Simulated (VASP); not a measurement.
# CsBr (Pm-3m) in VASP: elastic constants with r2SCAN

Aim: the elastic constants of CsBr with r2SCAN.

Everything below comes from runs of VASP 6.6.1. Logs are shortened: lines on timing, memory, paths and dates and some standing lists are left out, and cuts for length are marked.

### 1 The cell of the first run

Symmetry: Pm-3m, No. 221, cubic system. Conventional cell: a = 3.634 Å, b = 3.634 Å, c = 3.634 Å, α = 90.00°, β = 90.00°, γ = 90.00°. Cs (site symmetry m-3m) has 8 Br at 3.15 Å and 6 Cs at 3.63 Å within 4.1 Å. Within 4.1 Å of Br (site symmetry m-3m) lie 8 Cs at 3.15 Å and 6 Br at 3.63 Å.

### 2 Elastic constants, r2SCAN

The input, INCAR:

```
ALGO = Normal ; EDIFF = 1E-8
ENCUT = 550 ; GGA_COMPAT = False
IBRION = 6 ; ISIF = 3
ISMEAR = 0 ; LASPH = True
LCHARG = False ; LMIXTAU = True
LREAL = False ; LWAVE = False
METAGGA = R2SCAN ; NBANDS = 15
NELM = 120 ; NFREE = 2
NSW = 1 ; POTIM = 0.015
PREC = Accurate ; SIGMA = 0.01
```

The input, KPOINTS:

```
k-points
0
Gamma
  6 6 6
```

The input, POSCAR:

```
CsBr
1.0
    3.6339506294      0.0000000000      0.0000000000
    0.0000000000      3.6339506294      0.0000000000
    0.0000000000      0.0000000000      3.6339506294
Cs Br
1 1
Direct
    0.0000000000      0.0000000000      0.0000000000
    0.5000000000      0.5000000000      0.5000000000
```

Potentials or basis: VASP PAW PBE potentials, release 64 (Cs_sv, Br).

Started as:

```console
> cat potpaw_PBE.64/Cs_sv/POTCAR potpaw_PBE.64/Br/POTCAR > POTCAR
> mpirun -np 1 vasp_std > vasp.out
```

OUTCAR:

```text
EDIFF = 1E-8
   ENCUT = 550
   IBRION = 6
   ISIF = 3
   ISMEAR = 0
   LASPH = True
   LREAL = False
   METAGGA = R2SCAN
   NELM = 120
   NFREE = 2
   NSW = 1
   POTIM = 0.015
   PREC = Accurate

 ion  position               nearest neighbor table
   1  0.000  0.000  0.000-
   2  0.500  0.500  0.500-

  LATTYP: Found a simple cubic cell.
 ALAT       =     3.6339506294

  Lattice vectors:

 A1 = (   3.6339506294,   0.0000000000,   0.0000000000)
 A2 = (   0.0000000000,   3.6339506294,   0.0000000000)
 A3 = (   0.0000000000,   0.0000000000,   3.6339506294)

Analysis of symmetry for initial positions (statically):
=====================================================================
 Subroutine PRICEL returns:
 Original cell was already a primitive cell.

 Routine SETGRP: Setting up the symmetry group for a
 simple cubic supercell.

 Subroutine GETGRP returns: Found 48 space group operations
 (whereof 48 operations were pure point group operations)
 out of a pool of 48 trial point group operations.

The static configuration has the point symmetry O_h .

Analysis of symmetry for dynamics (positions and initial velocities):
=====================================================================
 Subroutine PRICEL returns:
 Original cell was already a primitive cell.

 Routine SETGRP: Setting up the symmetry group for a
 simple cubic supercell.

 Subroutine GETGRP returns: Found 48 space group operations
 (whereof 48 operations were pure point group operations)
 out of a pool of 48 trial point group operations.

The dynamic configuration has the point symmetry O_h .

 Subroutine INISYM returns: Found 48 space group operations
 (whereof 48 operations are pure point group operations),
 and found     1 'primitive' translations

----------------------------------------------------------------------------------------

                                     Primitive cell

  volume of cell :      47.9885

  direct lattice vectors                    reciprocal lattice vectors
     3.633950629  0.000000000  0.000000000     0.275182605  0.000000000  0.000000000
     0.000000000  3.633950629  0.000000000     0.000000000  0.275182605  0.000000000
     0.000000000  0.000000000  3.633950629     0.000000000  0.000000000  0.275182605

  length of vectors
     3.633950629  3.633950629  3.633950629     0.275182605  0.275182605  0.275182605

  position of ions in fractional coordinates (direct lattice)
     0.000000000  0.000000000  0.000000000
     0.500000000  0.500000000  0.500000000

  ion indices of the primitive-cell ions
   primitive index   ion index
                 1           1
                 2           2

----------------------------------------------------------------------------------------

 KPOINTS: k-points

Automatic generation of k-mesh.
 Grid dimensions read from file:
 generate k-points for:    6    6    6

 Generating k-lattice:

  Cartesian coordinates                     Fractional coordinates (reciprocal lattice)
     0.045863767  0.000000000  0.000000000     0.166666667  0.000000000  0.000000000
     0.000000000  0.045863767  0.000000000     0.000000000  0.166666667  0.000000000
     0.000000000  0.000000000  0.045863767     0.000000000  0.000000000  0.166666667

  Length of vectors
     0.045863767  0.045863767  0.045863767

  Shift w.r.t. Gamma in fractional coordinates (k-lattice)
     0.000000000  0.000000000  0.000000000

 Subroutine IBZKPT returns following result:
 ===========================================

 Found     20 irreducible k-points:

 Following reciprocal coordinates:
            Coordinates               Weight
  0.000000  0.000000  0.000000      1.000000
  0.166667  0.000000  0.000000      6.000000
  0.333333  0.000000  0.000000      6.000000
  0.500000  0.000000  0.000000      3.000000
  0.166667  0.166667  0.000000     12.000000
  0.333333  0.166667  0.000000     24.000000
[... 12 lines left out ...]
  0.500000  0.500000  0.333333      6.000000
  0.500000  0.500000  0.500000      1.000000
   k-points           NKPTS =     20   k-points in BZ     NKDIM =     20   number of bands    NBANDS=     15
[... 42 lines left out ...]
   METAGGA = R2SCAN    functional components
   LHFCALC =     F    Hartree Fock is set to
   AEXX    =    0.0000 exact exchange contribution
   IVDW    =     0    specifies the selected vdW correction
   LEPSILON=     F    determine dielectric tensor
   LRPA    =     F    only Hartree local field effects (RPA)
 finite differences with symmetry
 non-spin polarized calculation
 Gauss-broadening in eV      SIGMA  =   0.01
  energy-cutoff  :      550.00
  volume of cell :       47.99
 maximum number of plane-waves:      1422
 NGX is ok and might be reduce to    28

--------------------------------------- Ionic step        1  -------------------------------------------

 number of electron      16.0000001 magnetization

 Free energy of the ion-electron system (eV)
  ---------------------------------------------------
  ext. energy  EPLUGINS =         0.00000000
  ---------------------------------------------------
  free energy    TOTEN  =       -40.43794615 eV

  energy without entropy =      -40.43794615  energy(sigma->0) =      -40.43794615

------------------------ aborting loop because EDIFF is reached ----------------------------------------

  FORCE on cell =-STRESS in cart. coord.  units (eV):
  Direction    XX          YY          ZZ          XY          YZ          ZX
  --------------------------------------------------------------------------------------
  -------------------------------------------------------------------------------------
  Total        9.1900602      9.1900602      9.1900602      0.0000000     -0.0000000     -0.0000000
  in kB      306.8257974    306.8257974    306.8257974      0.0000000     -0.0000000     -0.0000000
  external PRESSURE =     306.8257974 kB  Pullay stress =       0.0000000 kB
[... 89 lines left out ...]
  FREE ENERGIE OF THE ION-ELECTRON SYSTEM (eV)
  ---------------------------------------------------
  free  energy   TOTEN  =       -40.2947887381 eV

  energy  without entropy=      -40.2947887381  energy(sigma->0) =      -40.29478874

[... ionic steps 4 to 14 ...]

--------------------------------------- Ionic step       15  -------------------------------------------

 number of electron      16.0000001 magnetization

------------------------ aborting loop because EDIFF is reached ----------------------------------------
[... 67 lines left out ...]
--------------------------------------- Ionic step       17  -------------------------------------------

 number of electron      16.0000001 magnetization

 Free energy of the ion-electron system (eV)
  ---------------------------------------------------
  ext. energy  EPLUGINS =         0.00000000
  ---------------------------------------------------
  free energy    TOTEN  =       -40.43716283 eV

  energy without entropy =      -40.43716283  energy(sigma->0) =      -40.43716283

 E-fermi :   3.4129     XC(G=0): -10.9774

 val. band max:        3.3436916181   @ k =   0.0000   0.0000   0.0000
 cond. band min:       7.1248991412   @ k =   0.0000   0.0000   0.0000
 fundamental gap:      3.7812075231
 Fermi energy:         3.4128540992

 k-point     1 :       0.0000    0.0000    0.0000
  band No.  band energies     occupation
      1     -17.6314      2.00000
      2     -10.6686      2.00000
      3      -3.3316      2.00000
      4      -3.3316      2.00000
      5      -3.3310      2.00000
      6       3.3421      2.00000
      7       3.3437      2.00000
      8       3.3437      2.00000
      9       7.1249      0.00000
     10       7.1272      0.00000
     11      11.6642      0.00000
     12      14.0559      0.00000
     13      14.0569      0.00000
     14      14.0569      0.00000
[... 401 lines left out ...]
      2     -10.9172      2.00000
      3      -3.9813      2.00000
      4      -3.0615      2.00000
      5      -3.0085      2.00000
      6       1.7739      2.00000
      7       2.8612      2.00000
      8       3.0761      2.00000
      9       8.1786      0.00000
     10       9.1002      0.00000
     11      12.0513      0.00000
     12      12.8243      0.00000
     13      14.6593      0.00000
     14      15.5066      0.00000
     15      16.4306      0.00000

 [... further k-points ...]

------------------------ aborting loop because EDIFF is reached ----------------------------------------

  FORCE on cell =-STRESS in cart. coord.  units (eV):
  Direction    XX          YY          ZZ          XY          YZ          ZX
  --------------------------------------------------------------------------------------
  -------------------------------------------------------------------------------------
  Total        9.1894381      9.1927273      9.1927273      0.0000000      0.0000000     -0.0000000
  in kB      306.8050263    306.9148433    306.9148433      0.0000000      0.0000000     -0.0000000
  external PRESSURE =     306.8782376 kB  Pullay stress =       0.0000000 kB
[... 17 lines left out ...]
  FREE ENERGIE OF THE ION-ELECTRON SYSTEM (eV)
  ---------------------------------------------------
  free  energy   TOTEN  =       -40.4371628265 eV

  energy  without entropy=      -40.4371628265  energy(sigma->0) =      -40.43716283

 INTERNAL STRAIN TENSORS FROM STRAINED CELLS
 ============================================

 INTERNAL STRAIN TENSOR FOR ION    1 for displacements in x,y,z  (eV/Angst):
          X           Y           Z          XY          YZ          ZX
  --------------------------------------------------------------------------------
  x     0.00000     0.00000     0.00000     0.00000     0.00000    -0.00000
  y     0.00000     0.00000     0.00000     0.00000     0.00000     0.00000
  z     0.00000     0.00000     0.00000     0.00000     0.00000     0.00000

 INTERNAL STRAIN TENSORS FROM DISPLACED ATOMS
 ============================================

 INTERNAL STRAIN TENSOR FOR ION    1 for displacements in x,y,z  (eV/Angst):
          X           Y           Z          XY          YZ          ZX
  --------------------------------------------------------------------------------
  x     0.00000     0.00000     0.00000     0.00000     0.00000     0.00000
  y     0.00000     0.00000     0.00000     0.00000     0.00000     0.00000
  z     0.00000     0.00000     0.00000     0.00000     0.00000     0.00000

 INTERNAL STRAIN TENSOR FOR ION    2 for displacements in x,y,z  (eV/Angst):
          X           Y           Z          XY          YZ          ZX
  --------------------------------------------------------------------------------
  x     0.00000     0.00000     0.00000     0.00000     0.00000     0.00000
  y     0.00000     0.00000     0.00000     0.00000     0.00000     0.00000
  z     0.00000     0.00000     0.00000     0.00000     0.00000     0.00000

 Eigenvectors and eigenvalues of the dynamical matrix
 ----------------------------------------------------

   1 f  =    5.883391 THz    36.966436 2PiTHz  196.248800 cm-1    24.331739 meV
             X         Y         Z           dx          dy          dz
      0.000000  0.000000  0.000000    -0.614898    0.000000   -0.000000
      1.816975  1.816975  1.816975     0.788606   -0.000000    0.000000
[... 21 lines left out ...]
   6 f/i=    0.015895 THz     0.099872 2PiTHz    0.530202 cm-1     0.065737 meV
             X         Y         Z           dx          dy          dz
      0.000000  0.000000  0.000000    -0.000000   -0.000000    0.788606
      1.816975  1.816975  1.816975     0.000000    0.000000    0.614898

--------------------------------------------------------------------------------------------------------

 ELASTIC MODULI CONTR FROM IONIC RELAXATION (kBar)
 Direction    XX          YY          ZZ          XY          YZ          ZX
 --------------------------------------------------------------------------------
 XX           0.0000      0.0000      0.0000      0.0000      0.0000      0.0000
 YY           0.0000      0.0000      0.0000      0.0000      0.0000      0.0000
 ZZ           0.0000      0.0000      0.0000      0.0000      0.0000      0.0000
 XY           0.0000      0.0000      0.0000      0.0000      0.0000      0.0000
 YZ           0.0000      0.0000      0.0000      0.0000      0.0000      0.0000
 ZX           0.0000      0.0000      0.0000      0.0000      0.0000      0.0000
 --------------------------------------------------------------------------------

 TOTAL ELASTIC MODULI (kBar)
 Direction    XX          YY          ZZ          XY          YZ          ZX
 --------------------------------------------------------------------------------
 XX        1235.4330    930.0506    930.0506     -0.0000      0.0000      0.0000
 YY         930.0506   1235.4330    930.0506      0.0000     -0.0000     -0.0000
 ZZ         930.0506    930.0506   1235.4330      0.0000     -0.0000      0.0000
 XY          -0.0000      0.0000      0.0000    929.3903      0.0000      0.0000
 YZ           0.0000     -0.0000     -0.0000      0.0000    929.3903      0.0000
 ZX           0.0000     -0.0000      0.0000      0.0000      0.0000    929.3903
 --------------------------------------------------------------------------------
```

Wall time 59 min (1 thread of Oxide Virtual Turin-like, shared host); peak memory 0.21 GiB.

Results:

- Elastic constants C11, C12, C44: 154, 124, 93 GPa
- Voigt bulk modulus: 134 GPa
- Highest phonon frequency at Γ, LO-TO splitting left out: 196 cm⁻¹

Phonon frequencies in cm⁻¹ (negative: imaginary):
```
              q point           frequencies
(0.000, 0.000, 0.000)  -1 -1 -1 196 196 196
```

Elastic tensor in Voigt notation (GPa, in the Cartesian axes of the cell as first typed):
```
154 124 124   0   0   0
124 154 124   0   0   0
124 124 154   0   0   0
  0   0   0  93   0   0
  0   0   0   0  93   0
  0   0   0   0   0  93
```

Clamped-ion elastic tensor (GPa):
```
154 124 124   0   0   0
124 154 124   0   0   0
124 124 154   0   0   0
  0   0   0  93   0   0
  0   0   0   0  93   0
  0   0   0   0   0  93
```

Pressure term: the cell is under a pressure of 30.7 GPa, the mean of the first three numbers on OUTCAR's first "in kB" line. By convention, VASP's IBRION = 6 tables give the curvature of the energy in logarithmic strain, while the moduli and stability follow from the slopes of stress against strain. In a stressed cell the two differ by the pressure in the nine constants of the upper-left block (C11, C12, …, C33). So 30.7 GPa was added to those nine, and the others, such as C44, are unchanged. That makes C11 154 GPa in place of 124, and the Voigt bulk modulus 134 GPa in place of 103. The table in the OUTCAR excerpt is as VASP printed it.

Caveat: the cell is under stress, which shifts elastic constants; the PAW data sets were made with another functional, which shifts forces and pressure a little; spin-orbit coupling is left out, which moves the levels of the heavy elements.
